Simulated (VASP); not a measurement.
# Cs2KVN6 (Fm-3m) in VASP: single point with r2SCAN

Aim: the single point of Cs2KVN6 with r2SCAN.

Everything below comes from runs of VASP 6.6.1. Logs are shortened: lines on timing, memory, paths and dates and some standing lists are left out, and cuts for length are marked.

## (1) The cell of the first run

It takes space group Fm-3m (No. 225, cubic). The conventional cell has a = 9.290 Å, b = 9.290 Å, c = 9.290 Å, α = 90.00°, β = 90.00°, γ = 90.00°. N (site symmetry 4mm) has 1 V at 1.85 Å within 2.4 Å. K (site symmetry m-3m) has 6 N at 2.80 Å within 3.7 Å. Within 2.4 Å of V (site symmetry m-3m) lie 6 N at 1.85 Å. Within 4.4 Å of Cs (site symmetry -43m) lie 12 N at 3.32 Å and 4 K at 4.02 Å and 4 V at 4.02 Å.

## (2) Single point, r2SCAN

The input, POSCAR:

```
Cs2KVN6
1.0
    0.0000000000      4.6448425439      4.6448425439
    4.6448425439      0.0000000000      4.6448425439
    4.6448425439      4.6448425439      0.0000000000
N K V Cs
6 1 1 2
Direct
    0.8013195377      0.1986804623      0.1986804623
    0.1986804623      0.8013195377      0.1986804623
    0.1986804623      0.8013195377      0.8013195377
    0.8013195377      0.1986804623      0.8013195377
    0.1986804623      0.1986804623      0.8013195377
    0.8013195377      0.8013195377      0.1986804623
    0.5000000000      0.5000000000      0.5000000000
    0.0000000000      0.0000000000      0.0000000000
    0.2500000000      0.2500000000      0.2500000000
    0.7500000000      0.7500000000      0.7500000000
```

The input, INCAR.step1:

```
SYSTEM = Cs2KVN6
PREC = Accurate
ENCUT = 520
ISMEAR = -1
SIGMA = 0.134
LREAL = .False.
LASPH = .True.
NELM = 60
NBANDS = 46
GGA = PE
ALGO = Normal
EDIFF = 1E-4
LWAVE = .True.
LCHARG = .False.
```

The input, INCAR.step2:

```
SYSTEM = Cs2KVN6
PREC = Accurate
ENCUT = 520
EDIFF = 1E-6
ISMEAR = -1
SIGMA = 0.134
LREAL = .False.
LASPH = .True.
NELM = 60
ALGO = Normal
ISIF = 2
LWAVE = .False.
LCHARG = .True.
METAGGA = R2SCAN
LMIXTAU = .True.
LELF = .True.
LVHAR = .True.
NBANDS = 46
ISTART = 1
```

The input, KPOINTS:

```
regular mesh
0
Gamma
  7 7 7
  0 0 0
```

Potentials or basis: VASP PAW PBE potentials, release 64 (N, K_sv, V_sv, Cs_sv).

Started as:

```
$ cat potpaw_PBE.64/N/POTCAR potpaw_PBE.64/K_sv/POTCAR potpaw_PBE.64/V_sv/POTCAR potpaw_PBE.64/Cs_sv/POTCAR > POTCAR
$ cp INCAR.step1 INCAR
$ mpirun -np 1 vasp_std > vasp.out
$ cp INCAR.step2 INCAR
$ mpirun -np 1 vasp_std > vasp.out
```

OUTCAR:

```text
SYSTEM = Cs2KVN6
   PREC = Accurate
   ENCUT = 520
   EDIFF = 1E-6
   ISMEAR = -1
   LREAL = .False.
   LASPH = .True.
   NELM = 60
   ISIF = 2
   METAGGA = R2SCAN
   ISTART = 1

 ion  position               nearest neighbor table
   1  0.801  0.199  0.199-   8 1.85
   2  0.199  0.801  0.199-   8 1.85
   3  0.199  0.801  0.801-   8 1.85
   4  0.801  0.199  0.801-   8 1.85
   5  0.199  0.199  0.801-   8 1.85
   6  0.801  0.801  0.199-   8 1.85
   7  0.500  0.500  0.500-
   8  0.000  0.000  0.000-   1 1.85   2 1.85   3 1.85   4 1.85   5 1.85   6 1.85
   9  0.250  0.250  0.250-
  10  0.750  0.750  0.750-

  LATTYP: Found a face centered cubic cell.
 ALAT       =     9.2896850878

  Lattice vectors:

 A1 = (   0.0000000000,   4.6448425439,   4.6448425439)
 A2 = (   4.6448425439,   0.0000000000,   4.6448425439)
 A3 = (   4.6448425439,   4.6448425439,   0.0000000000)

Analysis of symmetry for initial positions (statically):
=====================================================================
 Subroutine PRICEL returns:
 Original cell was already a primitive cell.

 Routine SETGRP: Setting up the symmetry group for a
 face centered cubic supercell.

 Subroutine GETGRP returns: Found 48 space group operations
 (whereof 48 operations were pure point group operations)
 out of a pool of 48 trial point group operations.

The static configuration has the point symmetry O_h .

Analysis of symmetry for dynamics (positions and initial velocities):
=====================================================================
 Subroutine PRICEL returns:
 Original cell was already a primitive cell.

 Routine SETGRP: Setting up the symmetry group for a
 face centered cubic supercell.

 Subroutine GETGRP returns: Found 48 space group operations
 (whereof 48 operations were pure point group operations)
 out of a pool of 48 trial point group operations.

The dynamic configuration has the point symmetry O_h .

 Subroutine INISYM returns: Found 48 space group operations
 (whereof 48 operations are pure point group operations),
 and found     1 'primitive' translations

----------------------------------------------------------------------------------------

                                     Primitive cell

  volume of cell :     200.4209

  direct lattice vectors                    reciprocal lattice vectors
     0.000000000  4.644842544  4.644842544    -0.107646275  0.107646275  0.107646275
     4.644842544  0.000000000  4.644842544     0.107646275 -0.107646275  0.107646275
     4.644842544  4.644842544  0.000000000     0.107646275  0.107646275 -0.107646275

  length of vectors
     6.568799321  6.568799321  6.568799321     0.186448818  0.186448818  0.186448818

  position of ions in fractional coordinates (direct lattice)
     0.801319538  0.198680462  0.198680462
     0.198680462  0.801319538  0.198680462
     0.198680462  0.801319538  0.801319538
     0.801319538  0.198680462  0.801319538
     0.198680462  0.198680462  0.801319538
     0.801319538  0.801319538  0.198680462
     0.500000000  0.500000000  0.500000000
     0.000000000  0.000000000  0.000000000
     0.250000000  0.250000000  0.250000000
     0.750000000  0.750000000  0.750000000

  ion indices of the primitive-cell ions
   primitive index   ion index
                 1           1
                 2           2
                 3           3
                 4           4
                 5           5
                 6           6
                 7           7
                 8           8
                 9           9
                10          10

----------------------------------------------------------------------------------------

 KPOINTS: regular mesh

Automatic generation of k-mesh.
 Grid dimensions read from file:
 generate k-points for:    7    7    7

 Generating k-lattice:

  Cartesian coordinates                     Fractional coordinates (reciprocal lattice)
    -0.015378039  0.015378039  0.015378039     0.142857143  0.000000000  0.000000000
     0.015378039 -0.015378039  0.015378039     0.000000000  0.142857143  0.000000000
     0.015378039  0.015378039 -0.015378039     0.000000000  0.000000000  0.142857143

  Length of vectors
     0.026635545  0.026635545  0.026635545

  Shift w.r.t. Gamma in fractional coordinates (k-lattice)
     0.000000000  0.000000000  0.000000000

 Subroutine IBZKPT returns following result:
 ===========================================

 Found     20 irreducible k-points:

 Following reciprocal coordinates:
            Coordinates               Weight
  0.000000  0.000000  0.000000      1.000000
  0.142857  0.000000  0.000000      8.000000
  0.285714  0.000000  0.000000      8.000000
  0.428571  0.000000  0.000000      8.000000
  0.142857  0.142857  0.000000      6.000000
  0.285714  0.142857  0.000000     24.000000
[... 12 lines left out ...]
 -0.428571  0.428571  0.142857     24.000000
 -0.285714  0.428571  0.142857     24.000000
   k-points           NKPTS =     20   k-points in BZ     NKDIM =     20   number of bands    NBANDS=     46
   number of dos      NEDOS =    301   number of ions     NIONS =     10
   total plane-waves  NPLWV = 125000
   dimension x,y,z NGX =    50 NGY =   50 NGZ =   50
   dimension x,y,z NGXF=   100 NGYF=  100 NGZF=  100
   ions per type =               6   1   1   2
   NGX,Y,Z   is equivalent  to a cutoff of  12.65, 12.65, 12.65 a.u.
   NGXF,Y,Z  is equivalent  to a cutoff of  25.31, 25.31, 25.31 a.u.
 SYSTEM =  Cs2KVN6
   PREC   = accura    normal or accurate (medium, high low for compatibility)
   ISTART =      1    job   : 0-new  1-cont  2-samecut
   ICHARG =      0    charge: 1-file 2-atom 10-const
   ISPIN  =      1    spin polarized calculation?
   LNONCOLLINEAR =      F non collinear calculations
   LSORBIT =      F    spin-orbit coupling
   LASPH  =      T    aspherical Exc in radial PAW
   ENCUT  =  520.0 eV  38.22 Ry    6.18 a.u.  12.21 12.21 12.21*2*pi/ulx,y,z
   NELM   =     60;   NELMIN=  2; NELMDL=  0     # of ELM steps
   EDIFF  = 0.1E-05   stopping-criterion for ELM
   LREAL  =      F    real-space projection
   EDIFFG = 0.1E-04   stopping-criterion for IOM
   NSW    =      0    number of steps for IOM
   IBRION =     -1    ionic relax: 0-MD 1-quasi-New 2-CG
   NFREE  =      0    steps in history (QN), initial steepest desc. (CG)
   ISIF   =      2    stress and relaxation
   ISYM   =      2    0-nonsym 1-usesym 2-fastsym
   POTIM  = 0.5000    time-step for ionic-motion
   TEBEG  =    0.0;   TEEND  =   0.0 temperature during run
   PSTRESS=    0.0 pullay stress
   NELECT =      70.0000    total number of electrons
   NUPDOWN=      -1.0000    fix difference up-down
   EMIN   =  10.00;   EMAX   =-10.00  energy-range for DOS
   EFERMI =   0.00;   METHOD = LEGACY
   ISMEAR =    -1;   SIGMA  =   0.13  broadening in eV -4-tet -1-fermi 0-gaus
   EFERMI_NEDOS =   21; number of points for ismear=-14 and -15
   IALGO  =     38    algorithm
   IMIX   =      4    mixing-type and parameters
     AMIX     =   0.40;   BMIX     =  1.00
     AMIX_MAG =   1.60;   BMIX_MAG =  1.00
  volume/ion in A,a.u.               =      20.04       135.25
  Fermi-wavevector in a.u.,A,eV,Ry     =   1.152904  2.178673 18.084699  1.329188
  Thomas-Fermi vector in A             =   2.289552
   LORBIT       =      0    0 simple, 1 ext, 2 COOP (PROOUT), +10 PAW based schemes
   METAGGA = R2SCAN    functional components
   LHFCALC =     F    Hartree Fock is set to
   AEXX    =    0.0000 exact exchange contribution
   IVDW    =     0    specifies the selected vdW correction
   LEPSILON=     F    determine dielectric tensor
   LRPA    =     F    only Hartree local field effects (RPA)
 non-spin polarized calculation
  energy-cutoff  :      520.00
  volume of cell :      200.42
 maximum number of plane-waves:      5422
 NGX is ok and might be reduce to    50
   NGX = 25   NGY = 25   NGZ = 25

 number of electron      70.0000000 magnetization

 Free energy of the ion-electron system (eV)
  ---------------------------------------------------
  ext. energy  EPLUGINS =         0.00000000
  ---------------------------------------------------
  free energy    TOTEN  =      -113.55899531 eV

  energy without entropy =     -113.01092894  energy(sigma->0) =     -113.28496213

 E-fermi :   0.9077     XC(G=0):  -9.5279

 val. band max:        0.8872579803   @ k =  -0.2857   0.4286   0.1429
 cond. band min:       0.9245417201   @ k =  -0.2857   0.4286   0.1429
 fundamental gap:      0.0372837398
 Fermi energy:         0.9077420992

 k-point     1 :       0.0000    0.0000    0.0000
  band No.  band energies     occupation
      1     -65.5920      2.00000
      2     -38.4147      2.00000
      3     -38.4147      2.00000
      4     -38.4147      2.00000
      5     -29.0070      2.00000
      6     -20.0046      2.00000
[... 38 lines left out ...]
     45       6.7866      0.00000
     46       7.2043      0.00000

 k-point     2 :       0.1429    0.0000    0.0000
  band No.  band energies     occupation
      1     -65.5920      2.00000
      2     -38.4148      2.00000
      3     -38.4147      2.00000
      4     -38.4147      2.00000
      5     -29.0070      2.00000
      6     -19.9997      2.00000
[... 38 lines left out ...]
     45       6.9571      0.00000
     46       7.4115      0.00000

 k-point     3 :       0.2857    0.0000    0.0000
  band No.  band energies     occupation
      1     -65.5920      2.00000
      2     -38.4148      2.00000
      3     -38.4147      2.00000
      4     -38.4147      2.00000
      5     -29.0069      2.00000
      6     -19.9866      2.00000
[... 822 lines left out ...]
     45       7.8764      0.00000
     46       8.0352      0.00000

 k-point    20 :      -0.2857    0.4286    0.1429
  band No.  band energies     occupation
      1     -65.5920      2.00000
      2     -38.4148      2.00000
      3     -38.4147      2.00000
      4     -38.4147      2.00000
      5     -29.0069      2.00000
      6     -19.9596      2.00000
[... 38 lines left out ...]
     45       8.0379      0.00000
     46       8.1091      0.00000

------------------------ aborting loop because EDIFF is reached ----------------------------------------

  FORCE on cell =-STRESS in cart. coord.  units (eV):
  Direction    XX          YY          ZZ          XY          YZ          ZX
  --------------------------------------------------------------------------------------
  -------------------------------------------------------------------------------------
  Total        0.2118673      0.2118673      0.2118673      0.0000000      0.0000000      0.0000000
  in kB        1.6936807      1.6936807      1.6936807      0.0000000      0.0000000      0.0000000
  external PRESSURE =       1.6936807 kB  Pullay stress =       0.0000000 kB

 VOLUME and BASIS-vectors are now :
 -----------------------------------------------------------------------------
  energy-cutoff  :      520.00
  volume of cell :      200.42
      direct lattice vectors                 reciprocal lattice vectors
     0.000000000  4.644842544  4.644842544    -0.107646275  0.107646275  0.107646275
     4.644842544  0.000000000  4.644842544     0.107646275 -0.107646275  0.107646275
     4.644842544  4.644842544  0.000000000     0.107646275  0.107646275 -0.107646275

 POSITION                                       TOTAL-FORCE (eV/Angst)
 -----------------------------------------------------------------------------------
      1.84568      4.64484      4.64484         0.052042     -0.000000      0.000000
      4.64484      1.84568      4.64484         0.000000      0.052042      0.000000
      7.44401      4.64484      4.64484        -0.052042     -0.000000      0.000000
      4.64484      7.44401      4.64484         0.000000     -0.052042      0.000000
      4.64484      4.64484      1.84568         0.000000     -0.000000      0.052042
      4.64484      4.64484      7.44401         0.000000     -0.000000     -0.052042
      4.64484      4.64484      4.64484         0.000000     -0.000000      0.000000
      0.00000      0.00000      0.00000         0.000000     -0.000000      0.000000
      2.32242      2.32242      2.32242         0.000000      0.000000     -0.000000
      6.96726      6.96726      6.96726        -0.000000      0.000000     -0.000000
 -----------------------------------------------------------------------------------
    total drift:                               -0.000000     -0.000000     -0.000000

  FREE ENERGIE OF THE ION-ELECTRON SYSTEM (eV)
  ---------------------------------------------------
  free  energy   TOTEN  =      -113.5589953141 eV

  energy  without entropy=     -113.0109289367  energy(sigma->0) =     -113.28496213
```

Run time: 32 min. Hardware: 1 thread of AMD EPYC 7R13, shared host; peak memory 0.47 GiB.

What came out:

```
Free energy            : -113.5590 eV
Pressure               : 0.2 GPa
Largest force          : 0.052 eV/Å
Band gap on the k mesh : zero (bands 35 and 36 overlap by 0.33 eV)
```

Forces in eV/Å, atoms in the order of the input:
```
N    0.052  0.000  0.000
N    0.000  0.052  0.000
N   -0.052  0.000  0.000
N    0.000 -0.052  0.000
N    0.000  0.000  0.052
N    0.000  0.000 -0.052
K    0.000  0.000  0.000
V    0.000  0.000  0.000
Cs   0.000  0.000  0.000
Cs   0.000  0.000  0.000
```

Caveat: the PAW data sets were made with another functional, which shifts forces and pressure a little; spin-orbit coupling is left out, which moves the levels of the heavy elements; the run has no spin polarisation. With open d or f shells a metallic result of r2SCAN can be an artefact of self-interaction; +U or a hybrid may open a gap.
